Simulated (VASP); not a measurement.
A run of VASP 6.6.1:

INCAR

```
SYSTEM = Bi
  ALGO = Normal
  EDIFF = 1E-7
  EDIFFG = -0.005
  ENCUT = 600
  GGA = PS
  IBRION = 2
  ISIF = 4
  ISMEAR = -1
  ISYM = 0
  LASPH = .True.
  LCHARG = .False.
  LREAL = .False.
  LWAVE = .False.
  NELM = 100
  NSW = 50
  PREC = Accurate
  SIGMA = 0.1
```

KPOINTS

```
Automatic mesh
0
Gamma
  12 12 7
  0.5 0.5 0.5
```

The input POSCAR:

```
Bi
1.0
    2.7303217465      0.0000000000      0.0000000000
   -1.3651608732      2.3645279930      0.0000000000
    0.0000000000      0.0000000000      4.6704973305
Bi
2
Direct
    0.3333333333      0.6666666667      0.2500000000
    0.6666666667      0.3333333333      0.7500000000
```

Potentials or basis: VASP PAW PBE potentials, release 64 (Bi_d).

Command:

```sh
$ cat potpaw_PBE.64/Bi_d/POTCAR > POTCAR
$ mpirun -np 1 vasp_std > vasp.out
```

Hardware: 1 thread of Intel(R) Xeon(R) 6975P-C (Granite Rapids) (shared host).

Q: Estimate the wall time of this run.

A: It took 55 min on 1 thread of Intel(R) Xeon(R) 6975P-C (Granite Rapids) (shared host), peak memory 0.96 GiB. Counts: scf iterations 112, k points 1512, ion steps 24.
